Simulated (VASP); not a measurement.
# N (Fm-3m) in VASP: single point with r2SCAN

Aim: the single point of N with r2SCAN.

Everything below comes from runs of VASP 6.6.1. Logs are shortened: lines on timing, memory, paths and dates and some standing lists are left out, and cuts for length are marked.

### 1 The cell of the first run

Symmetry: Fm-3m, No. 225, cubic system. The conventional cell has a = 3.108 Å, b = 3.108 Å, c = 3.108 Å, α = 90.00°, β = 90.00°, γ = 90.00°. Within 2.9 Å of N (site symmetry m-3m) lie 12 N at 2.20 Å.

### 2 Single point, r2SCAN

POSCAR reads:

```
N
1.0
    0.0000000000      1.5538086100      1.5538086100
    1.5538086100      0.0000000000      1.5538086100
    1.5538086100      1.5538086100      0.0000000000
N
1
Direct
    0.0000000000      0.0000000000      0.0000000000
```

INCAR.step1 reads:

```
SYSTEM = N
PREC = Accurate
ENCUT = 660
ISMEAR = 0
SIGMA = 0.15
LREAL = .False.
LASPH = .True.
NELM = 120
NBANDS = 8
GGA = PE
ALGO = Normal
EDIFF = 1E-5
LWAVE = .True.
LCHARG = .False.
GGA_COMPAT = .False.
```

INCAR.step2 reads:

```
SYSTEM = N
PREC = Accurate
ENCUT = 660
EDIFF = 1E-6
ISMEAR = 0
SIGMA = 0.15
LREAL = .False.
LASPH = .True.
NELM = 120
ALGO = Normal
ISIF = 2
LWAVE = .False.
LCHARG = .False.
METAGGA = R2SCAN
LMIXTAU = .True.
NBANDS = 8
ISTART = 1
GGA_COMPAT = .False.
```

KPOINTS reads:

```
Automatic mesh
0
Gamma
  26 26 26
  0 0 0
```

Potentials or basis: VASP PAW PBE potentials, release 64 (N).

Run with:

```console
cat potpaw_PBE.64/N/POTCAR > POTCAR
cp INCAR.step1 INCAR
mpirun -np 1 vasp_std > vasp.out
cp INCAR.step2 INCAR
mpirun -np 1 vasp_std > vasp.out
```

OUTCAR:

```text
SYSTEM = N
   PREC = Accurate
   ENCUT = 660
   EDIFF = 1E-6
   ISMEAR = 0
   LREAL = .False.
   LASPH = .True.
   NELM = 120
   ISIF = 2
   METAGGA = R2SCAN
   ISTART = 1

 ion  position               nearest neighbor table
   1  0.000  0.000  0.000-

  LATTYP: Found a face centered cubic cell.
 ALAT       =     3.1076172200

  Lattice vectors:

 A1 = (   0.0000000000,   1.5538086100,   1.5538086100)
 A2 = (   1.5538086100,   0.0000000000,   1.5538086100)
 A3 = (   1.5538086100,   1.5538086100,   0.0000000000)

Analysis of symmetry for initial positions (statically):
=====================================================================
 Subroutine PRICEL returns:
 Original cell was already a primitive cell.

 Routine SETGRP: Setting up the symmetry group for a
 face centered cubic supercell.

 Subroutine GETGRP returns: Found 48 space group operations
 (whereof 48 operations were pure point group operations)
 out of a pool of 48 trial point group operations.

The static configuration has the point symmetry O_h .

Analysis of symmetry for dynamics (positions and initial velocities):
=====================================================================
 Subroutine PRICEL returns:
 Original cell was already a primitive cell.

 Routine SETGRP: Setting up the symmetry group for a
 face centered cubic supercell.

 Subroutine GETGRP returns: Found 48 space group operations
 (whereof 48 operations were pure point group operations)
 out of a pool of 48 trial point group operations.

The dynamic configuration has the point symmetry O_h .

 Subroutine INISYM returns: Found 48 space group operations
 (whereof 48 operations are pure point group operations),
 and found     1 'primitive' translations

----------------------------------------------------------------------------------------

                                     Primitive cell

  volume of cell :       7.5028

  direct lattice vectors                    reciprocal lattice vectors
     0.000000000  1.553808610  1.553808610    -0.321789953  0.321789953  0.321789953
     1.553808610  0.000000000  1.553808610     0.321789953 -0.321789953  0.321789953
     1.553808610  1.553808610  0.000000000     0.321789953  0.321789953 -0.321789953

  length of vectors
     2.197417210  2.197417210  2.197417210     0.557356548  0.557356548  0.557356548

  position of ions in fractional coordinates (direct lattice)
     0.000000000  0.000000000  0.000000000

  ion indices of the primitive-cell ions
   primitive index   ion index
                 1           1

----------------------------------------------------------------------------------------

 KPOINTS: Automatic mesh

Automatic generation of k-mesh.
 Grid dimensions read from file:
 generate k-points for:   26   26   26

 Generating k-lattice:

  Cartesian coordinates                     Fractional coordinates (reciprocal lattice)
    -0.012376537  0.012376537  0.012376537     0.038461538  0.000000000  0.000000000
     0.012376537 -0.012376537  0.012376537     0.000000000  0.038461538  0.000000000
     0.012376537  0.012376537 -0.012376537     0.000000000  0.000000000  0.038461538

  Length of vectors
     0.021436790  0.021436790  0.021436790

  Shift w.r.t. Gamma in fractional coordinates (k-lattice)
     0.000000000  0.000000000  0.000000000

 Subroutine IBZKPT returns following result:
 ===========================================

 Found    511 irreducible k-points:

 Following reciprocal coordinates:
            Coordinates               Weight
  0.000000  0.000000  0.000000      1.000000
  0.038462  0.000000  0.000000      8.000000
  0.076923  0.000000  0.000000      8.000000
  0.115385  0.000000  0.000000      8.000000
  0.153846  0.000000  0.000000      8.000000
  0.192308  0.000000  0.000000      8.000000
[... 16 lines left out ...]
  0.346154  0.038462  0.000000     24.000000
  0.384615  0.038462  0.000000     24.000000
 [... further k-points ...]
   k-points           NKPTS =    511   k-points in BZ     NKDIM =    511   number of bands    NBANDS=      8
   number of dos      NEDOS =    301   number of ions     NIONS =      1
   total plane-waves  NPLWV =   5832
   dimension x,y,z NGX =    18 NGY =   18 NGZ =   18
   dimension x,y,z NGXF=    36 NGYF=   36 NGZF=   36
   ions per type =               1
   NGX,Y,Z   is equivalent  to a cutoff of  13.62, 13.62, 13.62 a.u.
   NGXF,Y,Z  is equivalent  to a cutoff of  27.24, 27.24, 27.24 a.u.
 SYSTEM =  N
   PREC   = accura    normal or accurate (medium, high low for compatibility)
   ISTART =      1    job   : 0-new  1-cont  2-samecut
   ICHARG =      0    charge: 1-file 2-atom 10-const
   ISPIN  =      1    spin polarized calculation?
   LNONCOLLINEAR =      F non collinear calculations
   LSORBIT =      F    spin-orbit coupling
   LASPH  =      T    aspherical Exc in radial PAW
   ENCUT  =  660.0 eV  48.51 Ry    6.96 a.u.   4.60  4.60  4.60*2*pi/ulx,y,z
   NELM   =    120;   NELMIN=  2; NELMDL=  0     # of ELM steps
   EDIFF  = 0.1E-05   stopping-criterion for ELM
   LREAL  =      F    real-space projection
   EDIFFG = 0.1E-04   stopping-criterion for IOM
   NSW    =      0    number of steps for IOM
   IBRION =     -1    ionic relax: 0-MD 1-quasi-New 2-CG
   NFREE  =      0    steps in history (QN), initial steepest desc. (CG)
   ISIF   =      2    stress and relaxation
   ISYM   =      2    0-nonsym 1-usesym 2-fastsym
   POTIM  = 0.5000    time-step for ionic-motion
   TEBEG  =    0.0;   TEEND  =   0.0 temperature during run
   PSTRESS=    0.0 pullay stress
   NELECT =       5.0000    total number of electrons
   NUPDOWN=      -1.0000    fix difference up-down
   EMIN   =  10.00;   EMAX   =-10.00  energy-range for DOS
   EFERMI =   0.00;   METHOD = LEGACY
   ISMEAR =     0;   SIGMA  =   0.15  broadening in eV -4-tet -1-fermi 0-gaus
   EFERMI_NEDOS =   21; number of points for ismear=-14 and -15
   IALGO  =     38    algorithm
   IMIX   =      4    mixing-type and parameters
     AMIX     =   0.40;   BMIX     =  1.00
     AMIX_MAG =   1.60;   BMIX_MAG =  1.00
  volume/ion in A,a.u.               =       7.50        50.63
  Fermi-wavevector in a.u.,A,eV,Ry     =   1.429960  2.702233 27.821008  2.044786
  Thomas-Fermi vector in A             =   2.549857
   LORBIT       =      0    0 simple, 1 ext, 2 COOP (PROOUT), +10 PAW based schemes
   METAGGA = R2SCAN    functional components
   LHFCALC =     F    Hartree Fock is set to
   AEXX    =    0.0000 exact exchange contribution
   IVDW    =     0    specifies the selected vdW correction
   LEPSILON=     F    determine dielectric tensor
   LRPA    =     F    only Hartree local field effects (RPA)
 non-spin polarized calculation
 Gauss-broadening in eV      SIGMA  =   0.15
  energy-cutoff  :      660.00
  volume of cell :        7.50
 maximum number of plane-waves:       303
   NGX =  9   NGY =  9   NGZ =  9

 number of electron       5.0000000 magnetization

 Free energy of the ion-electron system (eV)
  ---------------------------------------------------
  ext. energy  EPLUGINS =         0.00000000
  ---------------------------------------------------
  free energy    TOTEN  =        -4.37151638 eV

  energy without entropy =       -4.36336871  energy(sigma->0) =       -4.36744255

 E-fermi :   5.3830     XC(G=0): -13.4919

 val. band max:        5.3807282713   @ k =  -0.1538   0.1538   0.0000
 cond. band min:       5.3848263885   @ k =   0.5000   0.2308   0.1154
 fundamental gap:      0.0040981171
 Fermi energy:         5.3829984688

 k-point     1 :       0.0000    0.0000    0.0000
  band No.  band energies     occupation
      1     -15.9045      2.00000
      2       9.6936      0.00000
      3       9.6936      0.00000
      4       9.6936      0.00000
      5      30.4215      0.00000
      6      38.5953      0.00000
      7      38.5953      0.00000
      8      38.5953      0.00000

 k-point     2 :       0.0385    0.0000    0.0000
  band No.  band energies     occupation
      1     -15.8483      2.00000
      2       9.5370      0.00000
      3       9.6723      0.00000
      4       9.6723      0.00000
      5      30.4769      0.00000
      6      37.9585      0.00000
      7      38.6707      0.00000
      8      38.6707      0.00000

 k-point     3 :       0.0769    0.0000    0.0000
  band No.  band energies     occupation
      1     -15.6802      2.00000
      2       9.0769      0.00000
      3       9.6103      0.00000
      4       9.6103      0.00000
      5      30.6318      0.00000
      6      36.6774      0.00000
      7      38.8768      0.00000
      8      38.8768      0.00000

 k-point     4 :       0.1154    0.0000    0.0000
  band No.  band energies     occupation
      1     -15.4011      2.00000
      2       8.3397      0.00000
      3       9.5128      0.00000
      4       9.5128      0.00000
      5      30.8501      0.00000
      6      35.3681      0.00000
      7      39.1456      0.00000
      8      39.1456      0.00000

 k-point     5 :       0.1538    0.0000    0.0000
  band No.  band energies     occupation
      1     -15.0129      2.00000
      2       7.3649      0.00000
      3       9.3873      0.00000
      4       9.3873      0.00000
      5      31.0564      0.00000
      6      34.2672      0.00000
      7      39.3463      0.00000
      8      39.3463      0.00000

 k-point     6 :       0.1923    0.0000    0.0000
  band No.  band energies     occupation
      1     -14.5186      2.00000
      2       6.2001      0.00000
      3       9.2432      0.00000
      4       9.2432      0.00000
      5      31.1050      0.00000
      6      33.5378      0.00000
      7      39.3116      0.00000
      8      39.3116      0.00000

 k-point     7 :       0.2308    0.0000    0.0000
  band No.  band energies     occupation
      1     -13.9226      2.00000
      2       4.8961      2.00000
      3       9.0902      0.00000
      4       9.0902      0.00000
      5      30.8509      0.00000
      6      33.2956      0.00000
      7      38.9703      0.00000
      8      38.9703      0.00000
[... 133 lines left out ...]
 k-point    20 :       0.2308    0.0385    0.0000
  band No.  band energies     occupation
      1     -14.0837      2.00000
      2       5.3503      1.24202
      3       8.9279      0.00000
      4       9.2022      0.00000
      5      30.9880      0.00000
      6      33.1909      0.00000
      7      38.7341      0.00000
      8      39.2458      0.00000

 k-point    21 :       0.2692    0.0385    0.0000
  band No.  band energies     occupation
      1     -13.4241      2.00000
      2       3.9911      2.00000
      3       8.7735      0.00000
      4       9.0428      0.00000
      5      30.5869      0.00000
      6      33.1931      0.00000
      7      38.1363      0.00000
      8      38.8061      0.00000

 k-point    22 :       0.3077    0.0385    0.0000
  band No.  band energies     occupation
      1     -12.6764      2.00000
      2       2.5753      2.00000
      3       8.6354      0.00000
      4       8.8797      0.00000
      5      30.1307      0.00000
      6      33.3258      0.00000
      7      37.5493      0.00000
      8      38.2410      0.00000

 k-point    23 :       0.3462    0.0385    0.0000
  band No.  band energies     occupation
      1     -11.8560      2.00000
      2       1.1530      2.00000
      3       8.5203      0.00000
      4       8.7220      0.00000
      5      29.7290      0.00000
      6      33.4297      0.00000
      7      37.0749      0.00000
      8      37.6588      0.00000

 k-point    24 :       0.3846    0.0385    0.0000
  band No.  band energies     occupation
      1     -10.9899      2.00000
      2      -0.2209      2.00000
      3       8.4334      0.00000
      4       8.5777      0.00000
      5      29.4126      0.00000
      6      33.4539      0.00000
      7      36.7471      0.00000
      8      37.1320      0.00000

 [... further k-points ...]

------------------------ aborting loop because EDIFF is reached ----------------------------------------

  FORCE on cell =-STRESS in cart. coord.  units (eV):
  Direction    XX          YY          ZZ          XY          YZ          ZX
  --------------------------------------------------------------------------------------
  -------------------------------------------------------------------------------------
  Total        0.0221399      0.0221399      0.0221399     -0.0000000     -0.0000000     -0.0000000
  in kB        4.7278412      4.7278412      4.7278412     -0.0000000     -0.0000000     -0.0000000
  external PRESSURE =       4.7278412 kB  Pullay stress =       0.0000000 kB

 VOLUME and BASIS-vectors are now :
 -----------------------------------------------------------------------------
  energy-cutoff  :      660.00
  volume of cell :        7.50
      direct lattice vectors                 reciprocal lattice vectors
     0.000000000  1.553808610  1.553808610    -0.321789953  0.321789953  0.321789953
     1.553808610  0.000000000  1.553808610     0.321789953 -0.321789953  0.321789953
     1.553808610  1.553808610  0.000000000     0.321789953  0.321789953 -0.321789953

 POSITION                                       TOTAL-FORCE (eV/Angst)
 -----------------------------------------------------------------------------------
      0.00000      0.00000      0.00000         0.000000      0.000000      0.000000
 -----------------------------------------------------------------------------------
    total drift:                               -0.000000      0.000000      0.000000

  FREE ENERGIE OF THE ION-ELECTRON SYSTEM (eV)
  ---------------------------------------------------
  free  energy   TOTEN  =        -4.3715163823 eV

  energy  without entropy=       -4.3633687079  energy(sigma->0) =       -4.36744255
```

It took 2.5 min on 1 thread of Intel Xeon 8481C, shared host; peak memory 0.14 GiB.

What came out:

```
Free energy            : -4.3715 eV
Pressure               : 0.5 GPa
Band gap on the k mesh : zero (an odd number of electrons rules out a gap without spin polarisation)
```

Caveat: the PAW data sets were made with another functional, which shifts forces and pressure a little; an odd number of electrons without spin polarisation forces a metal; a magnetic or distorted state may lie lower.
